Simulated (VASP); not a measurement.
Set up this calculation in VASP 6.6.1, as the native input.

| Quantity | Value |
| --- | --- |
| Task | single point |
| Functional | r2SCAN |
| Potentials or basis | VASP PAW PBE potentials, release 64 (Zn, S) |
| Cutoff | 520 eV |
| k mesh | 7 × 7 × 2 |
| Occupations | gaussian, width 0.05 eV |
| Spin | no spin polarisation |
| Dipole correction | no |
| Further INCAR settings | ALGO = Normal; EDIFF = 1e-06; NBANDS = 46 |

The system is ZnS.

```
CELL_PARAMETERS angstrom
-3.81100 0.00000 0.00000
-1.90550 -3.30042 0.00000
0.00000 0.00000 13.21800
ATOMIC_POSITIONS crystal
Zn 0.33333 0.33333 0.85247
Zn 0.33333 0.33333 0.38084
Zn 0.66667 0.66667 0.14503
Zn 0.66667 0.66667 0.61666
S 0.33333 0.33333 0.09079
S 0.33333 0.33333 0.56242
S 0.66667 0.66667 0.32660
S 0.66667 0.66667 0.79823
```

This cell differs from its parent crystal: the distance across one plane changed.

These files were run (other wordings do the same):

POSCAR

```
ZnS
1.0
   -3.8109987816      0.0000000000      0.0000000000
   -1.9054993908     -3.3004217586      0.0000000000
    0.0000000000      0.0000000000     13.2180000000
Zn S
4 4
Direct
    0.3333333333      0.3333333333      0.8524704948
    0.3333333333      0.3333333333      0.3808408988
    0.6666666667      0.6666666667      0.1450261008
    0.6666666667      0.6666666667      0.6166556968
    0.3333333333      0.3333333333      0.0907886972
    0.3333333333      0.3333333333      0.5624182932
    0.6666666667      0.6666666667      0.3266034952
    0.6666666667      0.6666666667      0.7982330912
```

INCAR.step1

```
ALGO     = Normal         # electronic algorithm
EDIFF    = 1E-4           # SCF threshold, eV
ENCUT    = 520            # plane-wave cutoff, eV
GGA      = PE             # functional
ISMEAR   = 0              # smearing method
LASPH    = True           # aspherical terms in the spheres
LCHARG   = False          # write CHGCAR
LREAL    = False          # projectors in reciprocal space
LWAVE    = True           # write WAVECAR
NBANDS   = 46             # bands
NELM     = 80             # most SCF steps
PREC     = Accurate       # precision mode
SIGMA    = 0.05           # smearing width, eV
```

INCAR.step2

```
ALGO     = Normal         # electronic algorithm
EDIFF    = 1E-6           # SCF threshold, eV
ENCUT    = 520            # plane-wave cutoff, eV
ISIF     = 2              # what is computed and relaxed
ISMEAR   = 0              # smearing method
ISTART   = 1            
LASPH    = True           # aspherical terms in the spheres
LCHARG   = False          # write CHGCAR
LMIXTAU  = True         
LREAL    = False          # projectors in reciprocal space
LWAVE    = False          # write WAVECAR
METAGGA  = R2SCAN         # meta-GGA
NBANDS   = 46             # bands
NELM     = 80             # most SCF steps
PREC     = Accurate       # precision mode
SIGMA    = 0.05           # smearing width, eV
```

KPOINTS

```
k-points
0
Gamma
  7 7 2
```

Potentials or basis: VASP PAW PBE potentials, release 64 (Zn, S).

Run with:

```sh
$ cat potpaw_PBE.64/Zn/POTCAR potpaw_PBE.64/S/POTCAR > POTCAR
$ cp INCAR.step1 INCAR
$ mpirun -np 1 vasp_std > vasp.out
$ cp INCAR.step2 INCAR
$ mpirun -np 1 vasp_std > vasp.out
```

It gave:

```json
{
 "Pressure": "-1.2 GPa",
 "Largest force": "1.019 eV/Å",
 "Band gap on the k mesh": "1.51 eV"
}
```

Caveat: the cell differs from its parent crystal (the distance across one plane changed); the PAW data sets were made with another functional, which shifts forces and pressure a little.

Run time: 4.1 min on 1 thread of Intel(R) Xeon(R) 6975P-C (Granite Rapids), with other jobs on the host, peak memory 0.34 GiB.
